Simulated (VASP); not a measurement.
# Mg2O in VASP: notebook

Mg2O is run at these levels: PBE; tasks: single point, relaxation of cell and atoms.

Everything below comes from runs of VASP 6.6.1. Logs are shortened: lines on timing, memory, paths and dates and some standing lists are left out, and cuts for length are marked.

## 1. The cell of the first run

The typed cell holds 3 atoms: a = 3.996 Å, b = 3.581 Å, c = 3.997 Å, α = 90.00°, β = 89.98°, γ = 90.00°.

The cell was generated, and may not be a known phase.

## 2. Single point, PBE

INCAR reads:

```
PREC = Accurate
ENCUT = 600
EDIFF = 1E-6
ISMEAR = 0
SIGMA = 0.2
LREAL = False
LASPH = True
NELM = 120
ALGO = Normal
ISIF = 2
LWAVE = False
LCHARG = False
GGA = PE
NBANDS = 12
GGA_COMPAT = False
```

KPOINTS reads:

```
regular mesh
0
Gamma
  5 7 5
```

POSCAR reads:

```
Mg2O
1.0
    3.9357968045      0.0000000000      0.6914457095
    0.0000000000      3.5812245908      0.0000000000
   -0.6903771879      0.0000000000      3.9364267096
Mg O
2 1
Direct
    0.0000000000      0.0000000000      0.5000000000
    0.5000000000      0.0000000000      0.0000000000
    0.5000000000      0.0000000000      0.5000000000
```

Potentials or basis: VASP PAW PBE potentials, release 64 (Mg, O).

Run with:

```console
$ cat potpaw_PBE.64/Mg/POTCAR potpaw_PBE.64/O/POTCAR > POTCAR
$ mpirun -np 1 vasp_std > vasp.out
```

OUTCAR:

```text
PREC = Accurate
   ENCUT = 600
   EDIFF = 1E-6
   ISMEAR = 0
   LREAL = False
   LASPH = True
   NELM = 120
   ISIF = 2
   GGA = PE

 ion  position               nearest neighbor table
   1  0.000  0.000  0.500-   3 2.00   3 2.00   2 2.83   2 2.83   2 2.83   2 2.83
   2  0.500  0.000  0.000-   3 2.00   3 2.00   1 2.83   1 2.83   1 2.83   1 2.83
   3  0.500  0.000  0.500-   1 2.00   1 2.00   2 2.00   2 2.00

  LATTYP: Found a simple monoclinic cell.
 ALAT       =     3.9960722786
 B/A-ratio  =     0.8961861401
 C/A-ratio  =     1.0001090283
 COS(beta)  =    -0.0002906031

  Lattice vectors:

 A1 = (   3.9357968045,   0.0000000000,   0.6914457095)
 A2 = (   0.0000000000,  -3.5812245908,   0.0000000000)
 A3 = (   0.6903771879,   0.0000000000,  -3.9364267096)

Analysis of symmetry for initial positions (statically):
=====================================================================
 Subroutine PRICEL returns:
 Original cell was already a primitive cell.

 Routine SETGRP: Setting up the symmetry group for a
 simple monoclinic supercell.

 Subroutine GETGRP returns: Found  4 space group operations
 (whereof  4 operations were pure point group operations)
 out of a pool of  4 trial point group operations.

The static configuration has the point symmetry C_2h.

Analysis of symmetry for dynamics (positions and initial velocities):
=====================================================================
 Subroutine PRICEL returns:
 Original cell was already a primitive cell.

 Routine SETGRP: Setting up the symmetry group for a
 simple monoclinic supercell.

 Subroutine GETGRP returns: Found  4 space group operations
 (whereof  4 operations were pure point group operations)
 out of a pool of  4 trial point group operations.

The dynamic configuration has the point symmetry C_2h.

 Subroutine INISYM returns: Found  4 space group operations
 (whereof  4 operations are pure point group operations),
 and found     1 'primitive' translations

----------------------------------------------------------------------------------------

                                     Primitive cell

  volume of cell :      57.1934

  direct lattice vectors                    reciprocal lattice vectors
     3.935796804  0.000000000  0.691445709     0.246483681  0.000000000  0.043228726
     0.000000000  3.581224591  0.000000000     0.000000000  0.279234093  0.000000000
    -0.690377188  0.000000000  3.936426710    -0.043295632  0.000000000  0.246444239

  length of vectors
     3.996072279  3.581224591  3.996507963     0.250245734  0.279234093  0.250218454

  position of ions in fractional coordinates (direct lattice)
     1.000000000  0.000000000  0.500000000
     0.500000000  0.000000000  0.000000000
     0.500000000  0.000000000  0.500000000

  ion indices of the primitive-cell ions
   primitive index   ion index
                 1           1
                 2           2
                 3           3

----------------------------------------------------------------------------------------

 KPOINTS: regular mesh

Automatic generation of k-mesh.
 Grid dimensions read from file:
 generate k-points for:    5    7    5

 Generating k-lattice:

  Cartesian coordinates                     Fractional coordinates (reciprocal lattice)
     0.049296736  0.000000000  0.008645745     0.200000000  0.000000000 -0.000000000
     0.000000000  0.039890585  0.000000000     0.000000000  0.142857143  0.000000000
    -0.008659126  0.000000000  0.049288848     0.000000000  0.000000000  0.200000000

  Length of vectors
     0.050049147  0.039890585  0.050043691

  Shift w.r.t. Gamma in fractional coordinates (k-lattice)
     0.000000000  0.000000000  0.000000000

 Subroutine IBZKPT returns following result:
 ===========================================

 Found     52 irreducible k-points:

 Following reciprocal coordinates:
            Coordinates               Weight
  0.000000  0.000000  0.000000      1.000000
  0.200000  0.000000  0.000000      2.000000
  0.400000  0.000000  0.000000      2.000000
  0.000000  0.142857  0.000000      2.000000
  0.200000  0.142857  0.000000      4.000000
  0.400000  0.142857  0.000000      4.000000
[... 16 lines left out ...]
 -0.000000  0.285714  0.200000      4.000000
  0.200000  0.285714  0.200000      4.000000
 [... further k-points ...]
   k-points           NKPTS =     52   k-points in BZ     NKDIM =     52   number of bands    NBANDS=     12
   number of dos      NEDOS =    301   number of ions     NIONS =      3
   total plane-waves  NPLWV =  30720
   dimension x,y,z NGX =    32 NGY =   30 NGZ =   32
   dimension x,y,z NGXF=    64 NGYF=   60 NGZF=   64
   ions per type =               2   1
   NGX,Y,Z   is equivalent  to a cutoff of  13.31, 13.93, 13.31 a.u.
   NGXF,Y,Z  is equivalent  to a cutoff of  26.63, 27.85, 26.62 a.u.
 SYSTEM =  unknown system
   PREC   = accura    normal or accurate (medium, high low for compatibility)
   ISTART =      0    job   : 0-new  1-cont  2-samecut
   ICHARG =      2    charge: 1-file 2-atom 10-const
   ISPIN  =      1    spin polarized calculation?
   LNONCOLLINEAR =      F non collinear calculations
   LSORBIT =      F    spin-orbit coupling
   LASPH  =      T    aspherical Exc in radial PAW
   ENCUT  =  600.0 eV  44.10 Ry    6.64 a.u.   7.98  7.15  7.98*2*pi/ulx,y,z
   NELM   =    120;   NELMIN=  2; NELMDL= -5     # of ELM steps
   EDIFF  = 0.1E-05   stopping-criterion for ELM
   LREAL  =      F    real-space projection
   EDIFFG = 0.1E-04   stopping-criterion for IOM
   NSW    =      0    number of steps for IOM
   IBRION =     -1    ionic relax: 0-MD 1-quasi-New 2-CG
   NFREE  =      0    steps in history (QN), initial steepest desc. (CG)
   ISIF   =      2    stress and relaxation
   ISYM   =      2    0-nonsym 1-usesym 2-fastsym
   POTIM  = 0.5000    time-step for ionic-motion
   TEBEG  =    0.0;   TEEND  =   0.0 temperature during run
   PSTRESS=    0.0 pullay stress
   NELECT =      10.0000    total number of electrons
   NUPDOWN=      -1.0000    fix difference up-down
   EMIN   =  10.00;   EMAX   =-10.00  energy-range for DOS
   EFERMI =   0.00;   METHOD = LEGACY
   ISMEAR =     0;   SIGMA  =   0.20  broadening in eV -4-tet -1-fermi 0-gaus
   EFERMI_NEDOS =   21; number of points for ismear=-14 and -15
   IALGO  =     38    algorithm
   IMIX   =      4    mixing-type and parameters
     AMIX     =   0.40;   BMIX     =  1.00
     AMIX_MAG =   1.60;   BMIX_MAG =  1.00
  volume/ion in A,a.u.               =      19.06       128.65
  Fermi-wavevector in a.u.,A,eV,Ry     =   0.915432  1.729917 11.401908  0.838017
  Thomas-Fermi vector in A             =   2.040173
   LORBIT       =      0    0 simple, 1 ext, 2 COOP (PROOUT), +10 PAW based schemes
   GGA     = PE    functional components
   LHFCALC =     F    Hartree Fock is set to
   AEXX    =    0.0000 exact exchange contribution
   IVDW    =     0    specifies the selected vdW correction
   LEPSILON=     F    determine dielectric tensor
   LRPA    =     F    only Hartree local field effects (RPA)
 non-spin polarized calculation
 Gauss-broadening in eV      SIGMA  =   0.20
  energy-cutoff  :      600.00
  volume of cell :       57.19
 maximum number of plane-waves:      1921
   NGX = 15   NGY = 15   NGZ = 15

 number of electron      10.0000000 magnetization

 number of electron       9.9999999 magnetization

 Free energy of the ion-electron system (eV)
  ---------------------------------------------------
  ext. energy  EPLUGINS =         0.00000000
  ---------------------------------------------------
  free energy    TOTEN  =       -11.53705897 eV

  energy without entropy =      -11.53141541  energy(sigma->0) =      -11.53423719

 E-fermi :   2.5819     XC(G=0):  -8.3333

 val. band max:        2.3894640941   @ k =  -0.4000   0.4286   0.4000
 cond. band min:       2.6794555309   @ k =  -0.0000   0.0000   0.4000
 fundamental gap:      0.2899914368
 Fermi energy:         2.5818628130

 k-point     1 :       0.0000    0.0000    0.0000
  band No.  band energies     occupation
      1     -16.6177      2.00000
      2      -2.6664      2.00000
      3      -2.6655      2.00000
      4      -1.6121      2.00000
      5      -1.0520      2.00000
      6       6.3734      0.00000
      7       7.2837      0.00000
      8       7.8279      0.00000
      9       7.8331      0.00000
     10       9.3992      0.00000
     11      11.6091      0.00000
     12      13.2457      0.00000

 k-point     2 :       0.2000    0.0000    0.0000
  band No.  band energies     occupation
      1     -16.5796      2.00000
      2      -3.3390      2.00000
      3      -2.6354      2.00000
      4      -1.0331      2.00000
      5      -0.7294      2.00000
      6       4.8313      0.00000
      7       7.2822      0.00000
      8       7.3910      0.00000
      9       9.3633      0.00000
     10       9.5569      0.00000
     11      11.7927      0.00000
     12      13.1707      0.00000

 k-point     3 :       0.4000    0.0000    0.0000
  band No.  band energies     occupation
      1     -16.5169      2.00000
      2      -3.9622      2.00000
      3      -2.5845      2.00000
      4      -1.0020      2.00000
      5       0.7482      2.00000
      6       2.6797      0.48921
      7       6.8120      0.00000
      8       8.0366      0.00000
      9       9.2811      0.00000
     10      11.3316      0.00000
     11      12.0226      0.00000
     12      12.0627      0.00000

 k-point     4 :       0.0000    0.1429    0.0000
  band No.  band energies     occupation
      1     -16.6014      2.00000
      2      -2.6358      2.00000
      3      -2.6348      2.00000
      4      -1.8924      2.00000
      5      -0.7206      2.00000
      6       6.2824      0.00000
      7       6.6027      0.00000
      8       7.9295      0.00000
      9       7.9344      0.00000
     10       9.9716      0.00000
     11      11.7471      0.00000
     12      12.9619      0.00000

 k-point     5 :       0.2000    0.1429    0.0000
  band No.  band energies     occupation
      1     -16.5638      2.00000
      2      -3.2672      2.00000
      3      -2.6065      2.00000
      4      -1.5143      2.00000
      5      -0.2370      2.00000
      6       5.0228      0.00000
      7       6.4409      0.00000
      8       7.5390      0.00000
      9       8.6004      0.00000
     10      10.9440      0.00000
     11      11.6198      0.00000
     12      11.9044      0.00000
[... 228 lines left out ...]
      1     -16.4662      2.00000
      2      -3.7352      2.00000
      3      -2.9436      2.00000
      4      -1.2486      2.00000
      5       1.1114      2.00000
      6       3.2803      0.00000
      7       5.2186      0.00000
      8       7.7768      0.00000
      9       9.6799      0.00000
     10      10.1204      0.00000
     11      11.4648      0.00000
     12      12.8494      0.00000

 k-point    22 :      -0.2000    0.1429    0.2000
  band No.  band energies     occupation
      1     -16.5270      2.00000
      2      -3.3135      2.00000
      3      -2.9508      2.00000
      4      -1.3731      2.00000
      5       0.2094      2.00000
      6       5.0871      0.00000
      7       5.1486      0.00000
      8       7.1753      0.00000
      9      10.2689      0.00000
     10      10.5396      0.00000
     11      11.4827      0.00000
     12      11.9142      0.00000

 k-point    23 :      -0.0000    0.2857    0.2000
  band No.  band energies     occupation
      1     -16.5281      2.00000
      2      -3.0934      2.00000
      3      -2.5402      2.00000
      4      -2.0643      2.00000
      5       0.4794      2.00000
      6       4.6533      0.00000
      7       5.5517      0.00000
      8       7.9754      0.00000
      9       8.9605      0.00000
     10       9.9459      0.00000
     11      10.7823      0.00000
     12      12.7517      0.00000

 k-point    24 :       0.2000    0.2857    0.2000
  band No.  band energies     occupation
      1     -16.4923      2.00000
      2      -3.1287      2.00000
      3      -2.8460      2.00000
      4      -1.9205      2.00000
      5       0.8597      2.00000
      6       4.7299      0.00000
      7       5.4236      0.00000
      8       6.2027      0.00000
      9       9.5315      0.00000
     10       9.9912      0.00000
     11      11.4580      0.00000
     12      12.1191      0.00000

 [... further k-points ...]
[... 5 lines left out ...]
  --------------------------------------------------------------------------------------
  -------------------------------------------------------------------------------------
  Total       -0.0884714      0.2279658     -0.0980830      0.0000000      0.0000000     -0.0085684
  in kB       -2.4783810      6.3860854     -2.7476344      0.0000000      0.0000000     -0.2400284
  external PRESSURE =       0.3866900 kB  Pullay stress =       0.0000000 kB

 VOLUME and BASIS-vectors are now :
 -----------------------------------------------------------------------------
  energy-cutoff  :      600.00
  volume of cell :       57.19
      direct lattice vectors                 reciprocal lattice vectors
     3.935796804  0.000000000  0.691445709     0.246483681  0.000000000  0.043228726
     0.000000000  3.581224591  0.000000000     0.000000000  0.279234093  0.000000000
    -0.690377188  0.000000000  3.936426710    -0.043295632  0.000000000  0.246444239

 POSITION                                       TOTAL-FORCE (eV/Angst)
 -----------------------------------------------------------------------------------
     -0.34519      0.00000      1.96821         0.000000      0.000000      0.000000
      1.96790      0.00000      0.34572         0.000000      0.000000      0.000000
      1.62271      0.00000      2.31394         0.000000      0.000000      0.000000
 -----------------------------------------------------------------------------------
    total drift:                                0.000000      0.000000     -0.000000

  FREE ENERGIE OF THE ION-ELECTRON SYSTEM (eV)
  ---------------------------------------------------
  free  energy   TOTEN  =       -11.5370589694 eV

  energy  without entropy=      -11.5314154075  energy(sigma->0) =      -11.53423719
```

Run time: 32 s. Hardware: 1 thread of Intel Xeon 8481C, shared host; peak memory 0.2 GiB.

Results:

```
Free energy            : -11.5371 eV
Pressure               : 0.0 GPa
Band gap on the k mesh : 0.29 eV (least direct gap 1.09 eV)
```

Stress tensor (GPa, compression positive):
```
-0.25  0.00 -0.02
 0.00  0.64  0.00
-0.02  0.00 -0.27
```

## 3. Relaxation of cell and atoms, PBE

This run uses another cell than the first one, of 13.18 Å³/atom.

INCAR reads:

```
PREC = Accurate ; ENCUT = 600
EDIFF = 1E-7 ; ISMEAR = 0
SIGMA = 0.2 ; LREAL = F
LASPH = T ; NELM = 120
ALGO = Normal ; ISIF = 3
LWAVE = F ; LCHARG = F
GGA = PE ; IBRION = 2
NSW = 36 ; EDIFFG = -0.08
GGA_COMPAT = F ; NELMIN = 4
```

KPOINTS reads:

```
regular mesh
0
Gamma
  5 5 7
```

POSCAR reads:

```
Mg2O
1.0
    3.9150265100      0.0000000000      0.0000000000
    0.0000000000      3.9150265100      0.0000000000
    0.0000000000      0.0000000000      2.5790483000
Mg O
2 1
Direct
    0.0000000000      0.5000000000      0.5000000000
    0.5000000000      0.0000000000      0.5000000000
    0.0000000000      0.0000000000      0.0000000000
```

Potentials or basis: VASP PAW PBE potentials, release 64 (Mg, O).

Run with:

```console
$ cat potpaw_PBE.64/Mg/POTCAR potpaw_PBE.64/O/POTCAR > POTCAR
$ mpirun -np 1 vasp_std > vasp.out
```

Run time: 35 s. Hardware: 1 thread of Intel Xeon 8481C, shared host; peak memory 0.17 GiB.

It converged, with:

| Item | Value |
| --- | --- |
| Free energy | -10.8389 eV |
| Relaxed volume | 14.09 Å³/atom |
| Relaxed cell | a = 3.797 Å, b = 3.797 Å, c = 2.932 Å, α = 90.00°, β = 90.00°, γ = 90.00° |
| Space group after relaxing (to 0.1 Å) | P4/mmm (No. 123) |
| Energy gained by relaxing | 173.5 meV/atom |
| Ionic steps | 5 |
| Pressure after relaxing | -0.1 GPa |
| Band gap on the k mesh | 0.11 eV (least direct gap 1.86 eV) |

Stress tensor (GPa, compression positive):
```
-0.06  0.00  0.00
 0.00 -0.06  0.00
 0.00  0.00 -0.32
```

Step by step:
```csv
step,energy change (eV),largest force (eV/Å),pressure (GPa),volume (Å³)
1,0.0000,0.0000,6.88,39.53
2,-0.5121,0.0000,-0.72,42.58
3,-0.5173,0.0000,-1.26,42.99
4,-0.5174,0.0000,-1.18,42.92
5,-0.5205,0.0000,-0.15,42.28
```

Final structure:
```yaml
crystal:
  lattice:
    - [3.79702, 0.00000, 0.00000]
    - [0.00000, 3.79702, 0.00000]
    - [0.00000, 0.00000, 2.93235]
  atoms:
    - { symbol: Mg, position: [0.00000, 0.50000, 0.50000] }
    - { symbol: Mg, position: [0.50000, 0.00000, 0.50000] }
    - { symbol: O, position: [0.00000, 0.00000, 0.00000] }
```

Levels at points of the mesh, in eV from the valence-band top:
```tsv
k point	band 2	band 3	band 4	band 5	band 6	band 7	band 8	band 9
(0.00, 0.00, 0.00)	-5.07	-5.07	-4.88	-3.51	3.40	5.11	5.11	5.90
```

A k mesh can miss the band edges.
